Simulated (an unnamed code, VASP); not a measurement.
## TaZn2B3: VASP beside the unnamed code

```
Ta Zn B
1.0
     3.01406    0.00000    0.00000
     0.00000    3.01406    0.00000
     0.00000    0.00000    7.23530
Ta Zn B
1 2 3
Direct
  0.00000 0.00000 0.00000
  0.00000 0.00000 0.34511
  0.00000 0.00000 0.65489
  0.50000 0.50000 0.23965
  0.50000 0.50000 0.50000
  0.50000 0.50000 0.76035
```

Change from the starting cell: species swapped into the Al3Ni2Pt type (P4/mmm, No. 123).

Alike in both runs: functional PBE; k mesh 6 × 6 × 2; occupations gaussian, width 0.1 eV; no spin polarisation.

The unnamed code relaxed the structure, and its values are those at the end. VASP's run is a single point on that final structure, the one shown.

|  | VASP | unnamed code |
| --- | --- | --- |
| version | VASP 6.6.1 | unnamed code |
| potentials or method | VASP PAW PBE potentials, release 64 (Ta_pv, Zn, B) | scalar-relativistic, plane waves, PAW |
| plane-wave cutoff (eV) | 520 | 420 |
| valence electrons in the cell | 44 | 46 |

```csv
,VASP,unnamed code,unnamed code less VASP
gap on the k mesh at the Fermi level (eV),none,none,-
pressure (GPa),0.7,0.2,-0.51
rms of the force components (eV/Å),0.010,0.001,-0.0091
```

A gap of «none» marks a metal or a gap that the smearing closes. VASP's potentials hold 44 valence electrons a cell and the unnamed code's 46, so a difference there can come from the potentials and not from the codes.

The k mesh is coarse, so the values compare programs but aren't converged. Neither program's run includes spin-orbit coupling.

Cost of the runs:

|  | VASP | unnamed code |
| --- | --- | --- |
| wall time | not given | 49 s |
| run on | 1 core | 1 thread |
| processor | virtual AMD Turin | Arm Neoverse V1 |
| launch command | `mpirun -np 1 vasp_std > vasp.out` | `dft run input.yaml --threads 1 --pin off --max-ram 2560MiB --backend cpu --events-out ev --progress --plain --runs-dir out` |

Each time is that of a single run on a host shared with other jobs, which can slow it. The unnamed code's time covers its whole relaxation, of 12 steps. The unnamed code was a development build. These times show the scale of the cost.
